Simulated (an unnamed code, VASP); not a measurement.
**BeS: VASP beside the unnamed code**

```
CELL_PARAMETERS angstrom
2.94139 0.00000 0.00000
0.00000 2.94139 0.00000
0.00000 0.00000 2.94139
ATOMIC_POSITIONS crystal
Be 0.00000 0.00000 0.00000
S 0.50000 0.50000 0.50000
```

Alike in both runs: task single point; functional PBEsol; k mesh 6 × 6 × 6; occupations fermi-dirac, width 0.02 eV; no spin polarisation.

|  | VASP | unnamed code |
| --- | --- | --- |
| version | VASP 6.6.1 | unnamed code |
| potentials or method | VASP PAW PBE potentials, release 64 (Be, S) | plane waves |
| plane-wave cutoff (eV) | 600 | 600 |
| valence electrons in the cell | 8 | 8 |

```csv
,VASP,unnamed code,unnamed code less VASP
pressure (GPa),-4.9,-5.0,-0.14
```

VASP's potentials were made for PBE, not for PBEsol.

Run times:

- unnamed code: 0.37 s of wall time on 4 threads of an Arm Neoverse V2, started by `dft run input.yaml --threads 4 --pin off --max-ram 3686MiB --backend cpu --events-out ev --progress --plain --runs-dir out`.

Each time is that of a single run on a host shared with other jobs, which can slow it. A run may also have computed things that aren't shown. The unnamed code was a development build. These times show the scale of the cost.
